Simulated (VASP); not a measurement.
Wanted: the native input for a VASP 6.6.1 run.

```yaml
Task: single point
Functional: PBEsol
Potentials_or_basis: VASP PAW PBE potentials, release 64 (Cr_pv, V_sv, C)
Cutoff: 520 eV
k_mesh: 11 × 11 × 11
Occupations: fermi-dirac, width 0.05 eV
Spin: collinear spin, ferromagnetic start
Starting_moments: "[3.0, 2.0, 0.0, 0.0] μB"
Dipole_correction: no
Further_INCAR_settings: ALGO = Normal; EDIFF = 1e-06; NBANDS = 28
```

The structure of VCrC2 lies in POSCAR:

```
VCrC2
1.0
    1.4703053843      0.8488812094      4.7707728958
   -1.4703053843      0.8488812094      4.7707728958
    0.0000000000     -1.6977624188      4.7707728958
Cr V C
1 1 2
Direct
    0.5000000000      0.5000000000      0.5000000000
    0.0000000000      0.0000000000      0.0000000000
    0.2487590000      0.2487590000      0.2487590000
    0.7512410000      0.7512410000      0.7512410000
```

The input as run:

INCAR

```
  PREC = Accurate
  ENCUT = 520
  EDIFF = 1E-6
  ISMEAR = -1
  SIGMA = 0.05
  LREAL = F
  LASPH = T
  NELM = 150
  ALGO = Normal
  ISIF = 2
  LWAVE = F
  LCHARG = F
  ISPIN = 2
  MAGMOM = 3 2 0 0
  LORBIT = 11
  LMAXMIX = 4
  GGA = PS
  NBANDS = 28
```

KPOINTS

```
Automatic mesh
0
Gamma
  11 11 11
```

Potentials or basis: VASP PAW PBE potentials, release 64 (Cr_pv, V_sv, C).

Run with:

```console
$ cat potpaw_PBE.64/Cr_pv/POTCAR potpaw_PBE.64/V_sv/POTCAR potpaw_PBE.64/C/POTCAR > POTCAR
$ mpirun -np 1 vasp_std > vasp.out
```

It gave:

| Item | Value |
| --- | --- |
| Pressure | -17.0 GPa |
| Net moment | 0.12 μB per cell |
| Site moments | Cr +0.13; V +0.00; C -0.01 μB |
| Valence electrons inside the program's atomic spheres | Cr 11.06; V 11.74; C 2.38 |

Caveat: the cell stands under tension; an empty level that is flat over the whole mesh can mark a ghost state of the potentials, or a narrow d or f band; the PAW data sets were made with another functional, which shifts forces and pressure a little.

Run time: 14 min on 1 thread of AMD EPYC 7R13 Processor (Zen 3), with other jobs on the host, peak memory 0.43 GiB.
